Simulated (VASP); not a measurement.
# Pb (I4/mmm) in VASP: further runs

The runs below take Pb through single point, with PBEsol.

Program: VASP 6.6.1. These are calculated values, not measurements. Logs are shortened: lines on timing, memory, paths and dates and some standing lists are left out, and cuts for length are marked.

### 1 The cell of the first run

The typed cell holds 1 atom: a = 3.527 Å, b = 3.527 Å, c = 3.527 Å, α = 120.00°, β = 120.00°, γ = 90.01°.

### 2 Single point, PBEsol

Input file INCAR:

```
SYSTEM = Pb
PREC = Accurate ; ENCUT = 520
EDIFF = 1E-6 ; ISMEAR = 0
SIGMA = 0.15 ; LREAL = .False.
LASPH = .True. ; NELM = 100
ALGO = Fast ; ISIF = 2
LWAVE = .False. ; LCHARG = .True.
GGA = PS ; LELF = .True.
LVHAR = .True. ; NBANDS = 13
```

Input file KPOINTS:

```
Automatic mesh
0
Gamma
  18 18 18
  0 0 0
```

Input file POSCAR:

```
Pb
1.0
   -1.7637649577      1.7637649577      2.4939636501
    1.7637649577     -1.7637649577      2.4939636501
    1.7637649577      1.7637649577     -2.4939636501
Pb
1
Direct
    0.0000000000      0.0000000000      0.0000000000
```

Potentials or basis: VASP PAW PBE potentials, release 64 (Pb_d).

Launch:

```
$ cat potpaw_PBE.64/Pb_d/POTCAR > POTCAR
$ mpirun -np 1 vasp_std > vasp.out
```

OUTCAR:

```text
SYSTEM = Pb
   PREC = Accurate
   ENCUT = 520
   EDIFF = 1E-6
   ISMEAR = 0
   LREAL = .False.
   LASPH = .True.
   NELM = 100
   ISIF = 2
   GGA = PS

 ion  position               nearest neighbor table
   1  0.000  0.000  0.000-

  LATTYP: Found a body centered tetragonal cell.
 ALAT       =     3.5275299154
 C/A-ratio  =     1.4140000000

  Lattice vectors:

 A1 = (  -1.7637649577,   1.7637649577,   2.4939636501)
 A2 = (   1.7637649577,  -1.7637649577,   2.4939636501)
 A3 = (   1.7637649577,   1.7637649577,  -2.4939636501)

Analysis of symmetry for initial positions (statically):
=====================================================================
 Subroutine PRICEL returns:
 Original cell was already a primitive cell.

 Routine SETGRP: Setting up the symmetry group for a
 body centered tetragonal supercell.

 Subroutine GETGRP returns: Found 16 space group operations
 (whereof 16 operations were pure point group operations)
 out of a pool of 16 trial point group operations.

The static configuration has the point symmetry D_4h.

Analysis of symmetry for dynamics (positions and initial velocities):
=====================================================================
 Subroutine PRICEL returns:
 Original cell was already a primitive cell.

 Routine SETGRP: Setting up the symmetry group for a
 body centered tetragonal supercell.

 Subroutine GETGRP returns: Found 16 space group operations
 (whereof 16 operations were pure point group operations)
 out of a pool of 16 trial point group operations.

The dynamic configuration has the point symmetry D_4h.

 Subroutine INISYM returns: Found 16 space group operations
 (whereof 16 operations are pure point group operations),
 and found     1 'primitive' translations

----------------------------------------------------------------------------------------

                                     Primitive cell

  volume of cell :      31.0336

  direct lattice vectors                    reciprocal lattice vectors
    -1.763764958  1.763764958  2.493963650     0.000000000  0.283484485  0.200484077
     1.763764958 -1.763764958  2.493963650     0.283484485  0.000000000  0.200484077
     1.763764958  1.763764958 -2.493963650     0.283484485  0.283484485  0.000000000

  length of vectors
     3.527263577  3.527263577  3.527263577     0.347213649  0.347213649  0.400907603

  position of ions in fractional coordinates (direct lattice)
     0.000000000  0.000000000  0.000000000

  ion indices of the primitive-cell ions
   primitive index   ion index
                 1           1

[... 81 lines left out ...]
   PSTRESS=    0.0 pullay stress
   NELECT =      14.0000    total number of electrons
   NUPDOWN=      -1.0000    fix difference up-down
   EMIN   =  10.00;   EMAX   =-10.00  energy-range for DOS
   EFERMI =   0.00;   METHOD = LEGACY
   ISMEAR =     0;   SIGMA  =   0.15  broadening in eV -4-tet -1-fermi 0-gaus
   EFERMI_NEDOS =   21; number of points for ismear=-14 and -15
   IALGO  =     68    algorithm
   IMIX   =      4    mixing-type and parameters
     AMIX     =   0.40;   BMIX     =  1.00
     AMIX_MAG =   1.60;   BMIX_MAG =  1.00
  volume/ion in A,a.u.               =      31.03       209.42
  Fermi-wavevector in a.u.,A,eV,Ry     =   1.255568  2.372680 21.448927  1.576452
  Thomas-Fermi vector in A             =   2.389319
   LORBIT       =      0    0 simple, 1 ext, 2 COOP (PROOUT), +10 PAW based schemes
   GGA     = PS    functional components
   LHFCALC =     F    Hartree Fock is set to
   AEXX    =    0.0000 exact exchange contribution
   IVDW    =     0    specifies the selected vdW correction
   LEPSILON=     F    determine dielectric tensor
   LRPA    =     F    only Hartree local field effects (RPA)
 non-spin polarized calculation
 RMM-DIIS sequential band-by-band and
 Gauss-broadening in eV      SIGMA  =   0.15
  energy-cutoff  :      520.00
  volume of cell :       31.03
 maximum number of plane-waves:       869
 NGX is ok and might be reduce to    28

 number of electron      14.0000000 magnetization

 Free energy of the ion-electron system (eV)
  ---------------------------------------------------
  ext. energy  EPLUGINS =         0.00000000
  ---------------------------------------------------
  free energy    TOTEN  =        -3.99509827 eV

  energy without entropy =       -3.98646969  energy(sigma->0) =       -3.99078398

 E-fermi :   6.8793     XC(G=0): -10.2300

 val. band max:        6.8738150339   @ k =  -0.4444   0.4444   0.1667
 cond. band min:       6.8801741251   @ k =  -0.3889   0.2222   0.0556
 fundamental gap:      0.0063590912
 Fermi energy:         6.8792667311

 k-point     1 :       0.0000    0.0000    0.0000
  band No.  band energies     occupation
      1     -10.1270      2.00000
      2     -10.1270      2.00000
      3     -10.1268      2.00000
      4      -9.9953      2.00000
      5      -9.9951      2.00000
      6      -4.7677      2.00000
      7      14.0745      0.00000
      8      14.0747      0.00000
      9      14.0747      0.00000
     10      16.5931      0.00000
     11      17.8655      0.00000
     12      19.1535      0.00000
     13      19.1537      0.00000
[... 354 lines left out ...]
  band No.  band energies     occupation
      1     -10.1360      2.00000
      2     -10.0895      2.00000
      3     -10.0853      2.00000
      4      -9.9976      2.00000
      5      -9.9651      2.00000
      6      -3.9379      2.00000
      7       8.9312      0.00000
      8      12.6963      0.00000
      9      13.2565      0.00000
     10      16.1136      0.00000
     11      18.0392      0.00000
     12      19.4115      0.00000
     13      20.0493      0.00000

 [... further k-points ...]

------------------------ aborting loop because EDIFF is reached ----------------------------------------

  FORCE on cell =-STRESS in cart. coord.  units (eV):
  Direction    XX          YY          ZZ          XY          YZ          ZX
  --------------------------------------------------------------------------------------
  -------------------------------------------------------------------------------------
  Total       -0.2821849     -0.2821849     -0.2822671      0.0000000     -0.0000000      0.0000000
  in kB      -14.5684334    -14.5684334    -14.5726744      0.0000000     -0.0000000      0.0000000
  external PRESSURE =     -14.5698471 kB  Pullay stress =       0.0000000 kB

 VOLUME and BASIS-vectors are now :
 -----------------------------------------------------------------------------
  energy-cutoff  :      520.00
  volume of cell :       31.03
      direct lattice vectors                 reciprocal lattice vectors
    -1.763764958  1.763764958  2.493963650     0.000000000  0.283484485  0.200484077
     1.763764958 -1.763764958  2.493963650     0.283484485  0.000000000  0.200484077
     1.763764958  1.763764958 -2.493963650     0.283484485  0.283484485  0.000000000

 POSITION                                       TOTAL-FORCE (eV/Angst)
 -----------------------------------------------------------------------------------
      0.00000      0.00000      0.00000         0.000000      0.000000      0.000000
 -----------------------------------------------------------------------------------
    total drift:                                0.000000     -0.000000     -0.000000

  FREE ENERGIE OF THE ION-ELECTRON SYSTEM (eV)
  ---------------------------------------------------
  free  energy   TOTEN  =        -3.9950982683 eV

  energy  without entropy=       -3.9864696878  energy(sigma->0) =       -3.99078398
```

Run time: 82 s. Hardware: 1 thread of Intel Xeon 6975P-C (Granite Rapids), shared host; peak memory 0.3 GiB.

Results:

| Quantity | Value |
| --- | --- |
| Free energy | -3.9951 eV |
| Pressure | -1.5 GPa |
| Band gap on the k mesh | zero (bands 7 and 8 overlap by 8.74 eV) |

Caveat: the PAW data sets were made with another functional, which shifts forces and pressure a little; spin-orbit coupling is left out, which moves the levels of the heavy elements.

### 3 Single point, PBEsol

Input file INCAR:

```
PREC = Accurate
ENCUT = 520
EDIFF = 1E-7
ISMEAR = 0
SIGMA = 0.15
LREAL = False
LASPH = True
NELM = 100
ALGO = Fast
ISIF = 2
LWAVE = False
LCHARG = False
GGA = PS
NBANDS = 13
```

Input file KPOINTS:

```
regular mesh
0
Gamma
  18 18 18
```

Input file POSCAR:

```
Pb
1.0
   -1.7293919243      1.7293919243      2.5940878864
    1.7293919243     -1.7293919243      2.5940878864
    1.7293919243      1.7293919243     -2.5940878864
Pb
1
Direct
    0.0000000000      0.0000000000      0.0000000000
```

Potentials or basis: VASP PAW PBE potentials, release 64 (Pb_d).

Launch:

```
$ cat potpaw_PBE.64/Pb_d/POTCAR > POTCAR
$ mpirun -np 1 vasp_std > vasp.out
```

Wall time 1.9 min (1 thread of Intel Xeon 6975P-C (Granite Rapids), shared host); peak memory 0.3 GiB.

The run converged. Its results:

```
Free energy            : -3.9947 eV
Pressure               : -1.5 GPa
Band gap on the k mesh : zero (bands 7 and 8 overlap by 8.95 eV)
```

Stress tensor (GPa, compression positive):
```
-1.35  0.00  0.00
 0.00 -1.35  0.00
 0.00  0.00 -1.74
```

Levels at points of the mesh, in eV from the Fermi level:
| k point | band 5 | band 6 | band 7 | band 8 | band 9 | band 10 |
| --- | --- | --- | --- | --- | --- | --- |
| (0.00, 0.00, 0.00) | -16.83 | -11.63 | 7.19 | 7.19 | 7.25 | 9.76 |
| (0.50, 0.00, 0.00) | -16.72 | -8.13 | -4.12 | 4.89 | 5.92 | 8.96 |
| (0.50, 0.50, 0.00) | -16.67 | -6.56 | -3.05 | 1.58 | 1.97 | 5.08 |
| (0.50, 0.50, 0.50) | -16.71 | -7.21 | -3.50 | 2.47 | 2.47 | 5.73 |

Caveat: the PAW data sets were made with another functional, which shifts forces and pressure a little; spin-orbit coupling is left out, which moves the levels of the heavy elements.

The gap in the log of VASP goes by the Fermi energy; the results here count the filled bands.